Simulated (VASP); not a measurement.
Set up this calculation in VASP 6.6.1, as the native input.

```yaml
Task: relaxation of cell and atoms
Functional: PBE
Potentials_or_basis: VASP PAW PBE potentials, release 64 (Ru_pv, Al)
Cutoff: 600 eV
k_mesh: 10 × 10 × 6
Occupations: fermi-dirac, width 0.1 eV
Spin: no spin polarisation
Target_pressure: 30 GPa
Dipole_correction: no
Further_INCAR_settings: ALGO = Normal; EDIFF = 1e-06; IBRION = 2; EDIFFG = -0.005; NSW = 60; ISIF = 3
```

The structure of AlRu (NiAs type) lies in POSCAR:

```
AlRu
1.0
    3.4113538697      0.0000000000      0.0000000000
   -1.7056769348      2.9543191124      0.0000000000
    0.0000000000      0.0000000000      5.2875984980
Ru Al
2 2
Direct
    0.0000000000      0.0000000000      0.0000000000
    0.0000000000      0.0000000000      0.5000000000
    0.3333333333      0.6666666667      0.2500000000
    0.6666666667      0.3333333333      0.7500000000
```

These files were run (other wordings do the same):

INCAR

```
SYSTEM = AlRu
  PREC = Accurate
  ENCUT = 600
  EDIFF = 1E-6
  ISMEAR = -1
  SIGMA = 0.1
  LREAL = .FALSE.
  LASPH = .TRUE.
  NELM = 100
  ALGO = Normal
  ISIF = 3
  LWAVE = .FALSE.
  LCHARG = .FALSE.
  GGA = PE
  IBRION = 2
  NSW = 60
  EDIFFG = -0.005
  PSTRESS = 300.0
```

KPOINTS

```
regular mesh
0
G
  10 10 6
  0 0 0
```

Potentials or basis: VASP PAW PBE potentials, release 64 (Ru_pv, Al).

Command:

```console
$ cat potpaw_PBE.64/Ru_pv/POTCAR potpaw_PBE.64/Al/POTCAR > POTCAR
$ mpirun -np 1 vasp_std > vasp.out
```

It gave:

The relaxed volume is 12.53 Å³/atom, the relaxed cell is a = 2.767 Å, b = 2.767 Å, c = 7.558 Å, α = 90.00°, β = 90.00°, γ = 120.00° and the space group after relaxing (to 0.1 Å) is P6_3/mmc (No. 194). The energy change on relaxing (the run minimises the enthalpy) is -695.0 meV/atom, the ionic steps are 18 and the pressure after relaxing is 30.0 GPa. The band gap on the k mesh is zero (bands 17 and 18 overlap by 2.91 eV).

Caveat: the cell is relaxed towards a set pressure, so the run minimises the enthalpy, not the energy; a cell axis changed by over 15 % at a fixed basis, so the end point is rough.

Wall time 10 min on 1 thread of Intel(R) Xeon(R) Platinum 8259CL CPU @ 2.50GHz (Skylake/Cascade Lake), with other jobs on the host, peak memory 0.23 GiB.
